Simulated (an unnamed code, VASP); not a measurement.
## Ga2Ge2Se3 in VASP and in the unnamed code

```
Ga Ge Se
1.0
     3.93489    0.00000    0.00000
    -1.96745    3.40772    0.00000
     0.00000    0.00000   13.37885
Ga Ge Se
2 2 3
Cartesian
  0.0000 2.2718 5.3892
  0.0000 0.0000 1.4807
  0.0000 0.0000 9.8196
  0.0000 2.2718 10.6691
  1.9674 1.1359 6.4578
  0.0000 2.2718 3.0066
  1.9674 1.1359 0.2364
```

Alike in both runs: functional PBE; k mesh 4 × 4 × 1; occupations gaussian, width 0.15 eV; no spin polarisation.

The unnamed code relaxed the structure, and its values are those at the end. VASP's run is a single point on that final structure, the one shown.

|  | VASP | unnamed code |
| --- | --- | --- |
| version | VASP 6.6.1 | unnamed code |
| potentials or method | VASP PAW PBE potentials, release 64 (Ga_d, Ge_d, Se) | scalar-relativistic, plane waves, PAW |
| plane-wave cutoff (eV) | 520 | 420 |
| valence electrons in the cell | 72 | 102 |

|  | VASP | unnamed code | unnamed code less VASP |
| --- | --- | --- | --- |
| gap on the k mesh at the Fermi level (eV) | none | none | - |
| pressure (GPa) | 0.3 | 0.2 | -0.08 |
| rms of the force components (eV/Å) | 0.007 | 0.006 | -0.0006 |

A gap of «none» marks a metal or a gap that the smearing closes. The functional is the same, so the differences come from potentials, cutoffs and numerics. VASP's potentials hold 72 valence electrons a cell and the unnamed code's 102, so a difference there can come from the potentials and not from the codes.

The k mesh is coarse, so the values compare programs but aren't converged.

Time and hardware:

|  | VASP | unnamed code |
| --- | --- | --- |
| wall time | not given | 42 s |
| run on | 1 core | 1 thread |
| processor | AMD EPYC 9R45 (Zen 5) | Intel Xeon at 2.7 GHz |
| launch command | `mpirun -np 1 vasp_std > vasp.out` | `dft run input.yaml --threads 1 --pin off --max-ram 2560MiB --backend cpu --events-out ev --progress --plain --runs-dir out` |

Each time is that of a single run on a host shared with other jobs, which can slow it. The unnamed code's time covers its whole relaxation, of 7 steps. The unnamed code was a development build. These times show the scale of the cost.
